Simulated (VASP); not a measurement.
# AlSi12N16 (a cell with a defect) in VASP: a series of runs

AlSi12N16 (a cell with a defect) is run at these levels: LDA, PBEsol; tasks: single point.

All numbers are computed with VASP 6.6.1; they aren't measurements. Logs are shortened: lines on timing, memory, paths and dates and some standing lists are left out, and cuts for length are marked.

## Step 1: The cell of the first run

The cell holds a defect, 29 atoms: a = 7.663 Å, b = 7.663 Å, c = 5.852 Å, α = 90.00°, β = 90.00°, γ = 120.00°.

## Step 2: Single point, LDA

INCAR

```
SYSTEM = AlSi12N16
PREC     = Accurate       ! precision mode
ENCUT    = 520            ! plane-wave cutoff, eV
EDIFF    = 1E-6           ! SCF threshold, eV
ISMEAR   = -1             ! smearing method
SIGMA    = 0.01           ! smearing width, eV
LREAL    = .FALSE.        ! projectors in reciprocal space
LASPH    = .TRUE.         ! aspherical terms in the spheres
NELM     = 120            ! most SCF steps
ALGO     = Normal         ! electronic algorithm
ISIF     = 2              ! what is computed and relaxed
LWAVE    = .FALSE.        ! write WAVECAR
LCHARG   = .TRUE.         ! write CHGCAR
GGA      = CA             ! functional
LELF     = .TRUE.         ! ELF
LVHAR    = .TRUE.       
NBANDS   = 86             ! bands
NELECT   = 130.0        
GGA_COMPAT= .FALSE.
```

KPOINTS

```
Automatic mesh
0
Gamma
  1 1 1
  0.25 0.25 0.25
```

POSCAR

```
AlSi12N16
1.0
    7.6633883300      0.0000000000      0.0000000000
   -3.8316941700      6.6366889800      0.0000000000
    0.0000000000      0.0000000000      5.8522780000
Si N Al
12 16 1
Direct
    0.2372907900      0.8273429900      0.3733887800
    0.4071152600      0.2342018900      0.1258598400
    0.8257285700      0.5921490000      0.1256526800
    0.1740356900      0.4116098700      0.3722600900
    0.5879355400      0.7619627500      0.3724290100
    0.7659166600      0.1731089300      0.1250645800
    0.2340612500      0.8275604900      0.8758894700
    0.4110337800      0.2381271800      0.6281511900
    0.8256565300      0.5891726600      0.6284609200
    0.1739564900      0.4084046000      0.8751843900
    0.5924641700      0.7663779800      0.8750073200
    0.7617658100      0.1735725000      0.6277463700
    0.3329753200      0.6674248100      0.3701502700
    0.6661041400      0.3324781700      0.1283709200
    0.9714613700      0.6644989200      0.3772129300
    0.2982069300      0.9721052400      0.1262131500
    0.6717362300      0.7004858800      0.1245760700
    0.3365784600      0.3091941700      0.3758948700
    0.0290519100      0.3285386600      0.1247973800
    0.6936820200      0.0266552800      0.3763228600
    0.3335693400      0.6679563300      0.8725651500
    0.6663248300      0.3334093700      0.6305833200
    0.9707008600      0.6721568900      0.8759347500
    0.3077135200      0.9739545500      0.6248775400
    0.6633956100      0.6920018100      0.6247284700
    0.3278950500      0.3000753300      0.8761992300
    0.0279773300      0.3357040000      0.6236116800
    0.7017586200      0.0285583000      0.8747039600
   -0.0013150200      0.0003526000     -0.4974264900
```

Potentials or basis: VASP PAW LDA potentials, release 64 (Si, N, Al).

Started as:

```bash
$ cat potpaw_LDA.64/Si/POTCAR potpaw_LDA.64/N/POTCAR potpaw_LDA.64/Al/POTCAR > POTCAR
$ mpirun -np 1 vasp_std > vasp.out
```

OUTCAR:

```text
SYSTEM = AlSi12N16
   PREC = Accurate
   ENCUT = 520
   EDIFF = 1E-6
   ISMEAR = -1
   LREAL = .FALSE.
   LASPH = .TRUE.
   NELM = 120
   ISIF = 2
   GGA = CA
   NELECT = 130.0

 ion  position               nearest neighbor table
   1  0.237  0.827  0.373-  13 1.71  16 1.74  24 1.76  15 1.78  29 2.85   7 2.91   7 2.94   5 2.97
                             4 2.97   2 3.08   3 3.10   8 3.12   9 3.12
   2  0.407  0.234  0.126-  14 1.74  16 1.75  26 1.75  18 1.75   8 2.91   8 2.94   3 3.00   6 3.01
                             1 3.08   7 3.08  10 3.08   4 3.09
   3  0.826  0.592  0.126-  14 1.74  17 1.75  23 1.75  15 1.76   9 2.91   9 2.94   2 3.00   6 3.01
                             5 3.08  11 3.08   7 3.09   1 3.10
   4  0.174  0.412  0.372-  13 1.71  19 1.74  27 1.76  18 1.77  29 2.84  10 2.91  10 2.94   5 2.96
                             1 2.97   6 3.08   2 3.09   8 3.12  12 3.13
   5  0.588  0.762  0.372-  13 1.71  17 1.74  25 1.76  20 1.77  29 2.84  11 2.91  11 2.94   4 2.96
                             1 2.97   3 3.08   6 3.10   9 3.12  12 3.12
   6  0.766  0.173  0.125-  14 1.74  28 1.75  19 1.76  20 1.76  12 2.91  12 2.94   3 3.01   2 3.01
                            11 3.08   4 3.08  10 3.09   5 3.10
   7  0.234  0.828  0.876-  21 1.74  16 1.75  23 1.76  24 1.76   1 2.91   1 2.94  10 3.01  11 3.01
                             2 3.08   9 3.08   3 3.09   8 3.09
   8  0.411  0.238  0.628-  22 1.71  26 1.74  18 1.76  24 1.77  29 2.84   2 2.91   2 2.94   9 2.96
                            12 2.97  10 3.08   7 3.09   1 3.12   4 3.12
   9  0.826  0.589  0.628-  22 1.71  23 1.74  15 1.76  25 1.77  29 2.84   3 2.91   3 2.94   8 2.96
                            12 2.97   7 3.08  11 3.09   5 3.12   1 3.12
  10  0.174  0.408  0.875-  21 1.74  26 1.75  19 1.75  27 1.76   4 2.91   4 2.94  11 3.00   7 3.01
                             8 3.08   2 3.08   6 3.09  12 3.10
  11  0.592  0.766  0.875-  21 1.73  28 1.75  17 1.75  25 1.75   5 2.91   5 2.94  10 3.00   7 3.01
                            12 3.08   6 3.08   3 3.08   9 3.09
  12  0.762  0.174  0.628-  22 1.71  28 1.74  20 1.77  27 1.78  29 2.83   6 2.91   6 2.94   8 2.97
                             9 2.97  11 3.08  10 3.10   5 3.12   4 3.13
  13  0.333  0.667  0.370-   5 1.71   1 1.71   4 1.71
  14  0.666  0.332  0.128-   6 1.74   2 1.74   3 1.74
  15  0.971  0.664  0.377-   9 1.76   3 1.76   1 1.78
  16  0.298  0.972  0.126-   1 1.74   2 1.75   7 1.75
  17  0.672  0.700  0.125-   5 1.74   3 1.75  11 1.75
  18  0.337  0.309  0.376-   2 1.75   8 1.76   4 1.77
  19  0.029  0.329  0.125-   4 1.74  10 1.75   6 1.76
  20  0.694  0.027  0.376-   6 1.76  12 1.77   5 1.77  29 2.55
  21  0.334  0.668  0.873-  11 1.73   7 1.74  10 1.74
  22  0.666  0.333  0.631-  12 1.71   8 1.71   9 1.71
  23  0.971  0.672  0.876-   9 1.74   3 1.75   7 1.76
  24  0.308  0.974  0.625-   7 1.76   1 1.76   8 1.77
  25  0.663  0.692  0.625-  11 1.75   5 1.76   9 1.77
  26  0.328  0.300  0.876-   8 1.74  10 1.75   2 1.75
  27  0.028  0.336  0.624-   4 1.76  10 1.76  12 1.78  29 2.57
  28  0.702  0.029  0.875-  12 1.74  11 1.75   6 1.75
  29  0.999  0.000  0.503-  20 2.55  27 2.57  12 2.83   9 2.84   5 2.84   4 2.84   8 2.84   1 2.85

  LATTYP: Found a hexagonal cell.
 ALAT       =     7.6633883300
 C/A-ratio  =     0.7636671597

  Lattice vectors:

 A1 = (   7.6633883300,   0.0000000000,   0.0000000000)
 A2 = (  -3.8316941700,   6.6366889800,   0.0000000000)
 A3 = (   0.0000000000,   0.0000000000,   5.8522780000)

Analysis of symmetry for initial positions (statically):
=====================================================================
 Subroutine PRICEL returns:
 Original cell was already a primitive cell.

 Routine SETGRP: Setting up the symmetry group for a
 hexagonal supercell.

 Subroutine GETGRP returns: Found  1 space group operations
 (whereof  1 operations were pure point group operations)
 out of a pool of 24 trial point group operations.

The static configuration has the point symmetry C_1 .

[... 48 lines left out ...]
   TEBEG  =    0.0;   TEEND  =   0.0 temperature during run
   PSTRESS=    0.0 pullay stress
   NELECT =     130.0000    total number of electrons
   NUPDOWN=      -1.0000    fix difference up-down
   EMIN   =  10.00;   EMAX   =-10.00  energy-range for DOS
   EFERMI =   0.00;   METHOD = LEGACY
   ISMEAR =    -1;   SIGMA  =   0.01  broadening in eV -4-tet -1-fermi 0-gaus
   EFERMI_NEDOS =   21; number of points for ismear=-14 and -15
   IALGO  =     38    algorithm
   IMIX   =      4    mixing-type and parameters
     AMIX     =   0.40;   BMIX     =  1.00
     AMIX_MAG =   1.60;   BMIX_MAG =  1.00
  volume/ion in A,a.u.               =      10.26        69.26
  Fermi-wavevector in a.u.,A,eV,Ry     =   1.242101  2.347230 20.991267  1.542815
  Thomas-Fermi vector in A             =   2.376470
   LORBIT       =      0    0 simple, 1 ext, 2 COOP (PROOUT), +10 PAW based schemes
   GGA     = CA    functional components
   LHFCALC =     F    Hartree Fock is set to
   AEXX    =    0.0000 exact exchange contribution
   IVDW    =     0    specifies the selected vdW correction
   LEPSILON=     F    determine dielectric tensor
   LRPA    =     F    only Hartree local field effects (RPA)
 non-spin polarized calculation
  energy-cutoff  :      520.00
  volume of cell :      297.64
 maximum number of plane-waves:      8005
 NGX is ok and might be reduce to    60
   NGX = 29   NGY = 29   NGZ = 21

 number of electron     129.9999999 magnetization

 Free energy of the ion-electron system (eV)
  ---------------------------------------------------
  ext. energy  EPLUGINS =         0.00000000
  ---------------------------------------------------
  free energy    TOTEN  =      -262.65681376 eV

  energy without entropy =     -262.65681376  energy(sigma->0) =     -262.65681376

 E-fermi :   8.9783     XC(G=0): -11.3404

 val. band max:        8.7279193971   @ k =  -0.2500   0.5000   0.2500
 cond. band min:      10.6585176375   @ k =  -0.2500  -0.2500   0.2500
 fundamental gap:      1.9305982405
 Fermi energy:         8.9782915506

 k-point     1 :       0.2500    0.2500    0.2500
  band No.  band energies     occupation
      1     -10.3865      2.00000
      2      -9.9157      2.00000
      3      -9.8156      2.00000
      4      -9.1092      2.00000
      5      -8.7898      2.00000
      6      -8.7229      2.00000
[... 469 lines left out ...]
     76      12.9460      0.00000
     77      13.1750      0.00000
 [bands above 77 left out]

------------------------ aborting loop because EDIFF is reached ----------------------------------------

  FORCE on cell =-STRESS in cart. coord.  units (eV):
  Direction    XX          YY          ZZ          XY          YZ          ZX
  --------------------------------------------------------------------------------------
  -------------------------------------------------------------------------------------
  Total      -15.2507125    -14.9815531    -28.0556132     -0.2036558     -0.0535179     -0.2262533
  in kB      -82.0924977    -80.6436497   -151.0195253     -1.0962512     -0.2880796     -1.2178904
  external PRESSURE =    -104.5852242 kB  Pullay stress =       0.0000000 kB

 VOLUME and BASIS-vectors are now :
 -----------------------------------------------------------------------------
  energy-cutoff  :      520.00
  volume of cell :      297.64
      direct lattice vectors                 reciprocal lattice vectors
     7.663388330  0.000000000  0.000000000     0.130490582  0.075338772  0.000000000
    -3.831694170  6.636688980  0.000000000     0.000000000  0.150677545  0.000000000
     0.000000000  0.000000000  5.852278000     0.000000000  0.000000000  0.170873632

 POSITION                                       TOTAL-FORCE (eV/Angst)
 -----------------------------------------------------------------------------------
     -1.35167      5.49082      2.18517        -0.006976     -0.176601      0.038640
      2.22249      1.55433      0.73657         0.056137      0.042707     -0.085003
      4.05894      3.92991      0.73535         0.036766     -0.031351      0.010394
     -0.24346      2.73173      2.17857        -0.033551      0.116158      0.009699
      1.58597      5.05691      2.17956        -0.023345     -0.111304     -0.016300
      5.20622      1.14887      0.73191         0.090420      0.105483     -0.018134
[... 21 lines left out ...]
      5.26842      0.18953      5.11901        -0.080827      0.065082      0.031637
      7.65196      0.00234      2.94120        -0.004078      0.005922      0.003106
 -----------------------------------------------------------------------------------
    total drift:                               -0.000028      0.000039     -0.000098

  FREE ENERGIE OF THE ION-ELECTRON SYSTEM (eV)
  ---------------------------------------------------
  free  energy   TOTEN  =      -262.6568137552 eV

  energy  without entropy=     -262.6568137551  energy(sigma->0) =     -262.65681376
```

It took 7.4 min on 1 thread of Intel Xeon 8259CL, shared host; peak memory 0.38 GiB.

Results:

| Quantity | Value |
| --- | --- |
| Free energy | -262.6568 eV |
| Largest force | 0.216 eV/Å |

Forces in eV/Å, atoms in the order of the input:
```
Si  -0.007 -0.177  0.039
Si   0.056  0.043 -0.085
Si   0.037 -0.031  0.010
Si  -0.034  0.116  0.010
Si  -0.023 -0.111 -0.016
Si   0.090  0.105 -0.018
Si  -0.092 -0.110  0.017
Si   0.036  0.131  0.020
Si   0.029 -0.125 -0.006
Si  -0.039  0.026 -0.015
Si  -0.049 -0.037  0.082
Si   0.031  0.165 -0.040
N   -0.024 -0.005  0.096
N    0.027  0.047 -0.115
N   -0.024  0.140 -0.043
N    0.073 -0.065 -0.026
N   -0.070 -0.008  0.131
N   -0.106 -0.098  0.133
N   -0.095 -0.044  0.067
N    0.021  0.209  0.006
N   -0.029 -0.046  0.113
N    0.020  0.005 -0.093
N    0.098  0.047 -0.061
N   -0.034 -0.213 -0.014
N    0.107  0.089 -0.130
N    0.067  0.004 -0.134
N    0.020 -0.130  0.037
N   -0.081  0.065  0.032
Al  -0.004  0.006  0.003
```

Levels at points of the mesh, in eV from the Fermi level:
| k point | band 63 | band 64 | band 65 | band 66 | band 67 | band 68 |
| --- | --- | --- | --- | --- | --- | --- |
| (0.25, 0.25, 0.25) | -2.73 | -2.53 | -0.33 | 1.94 | 2.71 | 2.85 |

Caveat: the cell carries a net charge on a neutralising background, which shifts energy and pressure; the cell is charged against a uniform background, so pressure and absolute levels hang on convention.

## Step 3: Single point, PBEsol

INCAR

```
  PREC = Accurate
  ENCUT = 520
  EDIFF = 1E-6
  ISMEAR = -1
  SIGMA = 0.01
  LREAL = False
  LASPH = True
  NELM = 120
  ALGO = Normal
  ISIF = 2
  LWAVE = False
  LCHARG = True
  GGA = PS
  LELF = True
  LVHAR = True
  NELECT = 130.0
  NBANDS = 86
  GGA_COMPAT = False
```

KPOINTS is that of step 2.

POSCAR

```
AlSi12N16
1.0
    7.6633883300      0.0000000000      0.0000000000
   -3.8316941700      6.6366889800      0.0000000000
    0.0000000000      0.0000000000      5.8522780000
Si N Al
12 16 1
Direct
    0.2340199300      0.8271043700      0.3751755000
    0.4112022700      0.2378652200      0.1274127400
    0.8255367600      0.5883703600      0.1278424400
    0.1739102300      0.4081154400      0.3744210700
    0.5923926900      0.7659134400      0.3742390600
    0.7621392900      0.1730933600      0.1267665900
    0.2376014100      0.8267721100      0.8724731100
    0.4071669300      0.2338023500      0.6251004100
    0.8256959100      0.5918757800      0.6249800600
    0.1739420400      0.4108002200      0.8716112600
    0.5879737600      0.7615455300      0.8716574300
    0.7659645200      0.1726946200      0.6242576900
    0.3335910600      0.6676800800      0.3717540500
    0.6663508200      0.3327109400      0.1299253000
    0.9706693700      0.6718737500      0.3752352800
    0.3072576300      0.9734572800      0.1240122700
    0.6631590700      0.6912082100      0.1239975800
    0.3277707200      0.2995863200      0.3754471800
    0.0280414200      0.3362601000      0.1229714500
    0.7020104900      0.0281476400      0.3738651600
    0.3329220300      0.6667562400      0.8694077800
    0.6661629500      0.3320722000      0.6277440100
    0.9715108300      0.6650610000      0.8766191400
    0.2981532800      0.9716434700      0.6254276300
    0.6714567000      0.6998293300      0.6237824600
    0.3364908600      0.3085299800      0.8751497300
    0.0290116800      0.3283344100      0.6241389800
    0.6933339100      0.0261047000      0.8754372900
   -0.0009649600     -0.0009428800      0.0052874400
```

Potentials or basis: VASP PAW PBE potentials, release 64 (Si, N, Al).

Started as:

```bash
$ cat potpaw_PBE.64/Si/POTCAR potpaw_PBE.64/N/POTCAR potpaw_PBE.64/Al/POTCAR > POTCAR
$ mpirun -np 1 vasp_std > vasp.out
```

It took 8.7 min on 1 thread of Intel Xeon 8259CL, shared host; peak memory 0.48 GiB.

It converged, with:

- Free energy: -250.2625 eV
- Largest force: 0.197 eV/Å

Forces in eV/Å, atoms in the order of the input:
```
Si  -0.109 -0.072  0.008
Si  -0.032  0.104  0.013
Si   0.044 -0.055 -0.013
Si  -0.058  0.015 -0.004
Si  -0.017 -0.041  0.082
Si   0.061  0.110 -0.043
Si  -0.069 -0.113  0.057
Si   0.026  0.033 -0.086
Si   0.056 -0.018  0.013
Si  -0.056  0.074  0.016
Si   0.038 -0.108 -0.008
Si   0.103  0.065 -0.008
N   -0.023 -0.057  0.108
N    0.020  0.012 -0.093
N    0.119  0.060 -0.042
N    0.038 -0.187 -0.005
N    0.099  0.016 -0.123
N    0.042  0.020 -0.122
N   -0.033 -0.092  0.044
N   -0.079  0.035  0.045
N   -0.014 -0.015  0.089
N    0.025  0.066 -0.110
N    0.032  0.091 -0.059
N    0.072 -0.031 -0.043
N   -0.042 -0.014  0.116
N   -0.100 -0.028  0.129
N   -0.112 -0.063  0.041
N   -0.033  0.194 -0.012
Al   0.003 -0.002  0.008
```

Levels at points of the mesh, in eV from the Fermi level:
```
           k point  band 63  band 64  band 65  band 66  band 67  band 68
(0.25, 0.25, 0.25)    -2.83    -2.63    -0.39     1.84     2.62     2.77
```

Caveat: the cell carries a net charge on a neutralising background, which shifts energy and pressure; the cell is charged against a uniform background, so pressure and absolute levels hang on convention; the PAW data sets were made with another functional, which shifts forces and pressure a little.

## Step 4: Single point, PBEsol

INCAR

```
SYSTEM = AlSi12N16
PREC = Accurate
ENCUT = 520
EDIFF = 1E-6
ISMEAR = -1
SIGMA = 0.01
LREAL = .FALSE.
LASPH = .TRUE.
NELM = 120
ALGO = Normal
ISIF = 2
LWAVE = .FALSE.
LCHARG = .FALSE.
GGA = PS
NELECT = 130.0
NBANDS = 86
GGA_COMPAT = .FALSE.
```

KPOINTS is that of step 3.

POSCAR

```
AlSi12N16
1.0
    7.6633883300      0.0000000000      0.0000000000
   -3.8316941700      6.6366889800      0.0000000000
    0.0000000000      0.0000000000      5.8522780000
Si N Al
12 16 1
Direct
    0.2331323300      0.8266024900      0.3739738700
    0.4069190800      0.2332843100      0.1279564000
    0.8255698200      0.5922363400      0.1268915700
    0.1740777700      0.4076713300      0.3735915300
    0.5921192600      0.7662069100      0.3720717700
    0.7660243400      0.1735070700      0.1264356900
    0.2369837000      0.8262551900      0.8770251900
    0.4114276500      0.2375901700      0.6248987300
    0.8253082500      0.5895125400      0.6241612300
    0.1748541200      0.4130566500      0.8770899800
    0.5901594500      0.7638413800      0.8743929900
    0.7620569700      0.1737356700      0.6232805100
    0.3330768800      0.6672782500      0.3699835200
    0.6658363800      0.3326036900      0.1303029300
    0.9704302600      0.6705486700      0.3769216300
    0.2987026500      0.9714707600      0.1246306200
    0.6709420800      0.6997652400      0.1228504400
    0.3282697900      0.2997910400      0.3770355400
    0.0290974000      0.3292933800      0.1237188000
    0.7005054900      0.0284132900      0.3756973200
    0.3345574500      0.6681160300      0.8726011300
    0.6664397500      0.3334123700      0.6276863100
    0.9710769000      0.6629911800      0.8753751400
    0.3053823000      0.9727178800      0.6265039700
    0.6624425300      0.6911540500      0.6225132700
    0.3332759300      0.3054619800      0.8768965400
    0.0288880900      0.3339132200      0.6259036900
    0.6940926600      0.0281741700      0.8738117000
    0.0029760600      0.0040981100     -0.2489266000
```

Started as:

```bash
$ cat potpaw_PBE.64/Si/POTCAR potpaw_PBE.64/N/POTCAR potpaw_PBE.64/Al/POTCAR > POTCAR
$ mpirun -np 1 vasp_std > vasp.out
```

Run time: 8.6 min. Hardware: 1 thread of Intel Xeon 8259CL, shared host; peak memory 0.47 GiB.

The run converged. Its results:

- Free energy: -250.2623 eV
- Largest force: 0.189 eV/Å

Forces on the atoms (eV/Å):
```
Si  -0.030 -0.084  0.104
Si   0.017  0.075 -0.034
Si   0.080 -0.071 -0.044
Si  -0.079  0.057  0.056
Si  -0.028 -0.069  0.021
Si   0.040  0.090 -0.102
Si  -0.087 -0.119  0.018
Si  -0.030  0.121 -0.012
Si   0.035 -0.031  0.007
Si  -0.019 -0.005 -0.022
Si   0.000 -0.120  0.032
Si   0.109  0.139 -0.018
N   -0.029 -0.024  0.095
N    0.031  0.029 -0.094
N    0.062  0.106 -0.088
N    0.009 -0.068  0.014
N    0.000  0.040 -0.024
N    0.002 -0.031  0.020
N   -0.075 -0.105  0.095
N   -0.010  0.060 -0.011
N   -0.044 -0.007  0.070
N    0.045  0.007 -0.071
N    0.114  0.100  0.053
N    0.076 -0.090 -0.148
N    0.060 -0.017  0.152
N   -0.040  0.036 -0.146
N   -0.123 -0.086 -0.067
N   -0.077  0.075  0.144
Al  -0.009 -0.008  0.001
```

Levels at points of the mesh, in eV from the Fermi level:
```
           k point  band 63  band 64  band 65  band 66  band 67  band 68
(0.25, 0.25, 0.25)    -2.82    -2.63    -0.29     1.62     2.61     2.72
```

Caveat: the cell carries a net charge on a neutralising background, which shifts energy and pressure; the cell is charged against a uniform background, so pressure and absolute levels hang on convention; the PAW data sets were made with another functional, which shifts forces and pressure a little.
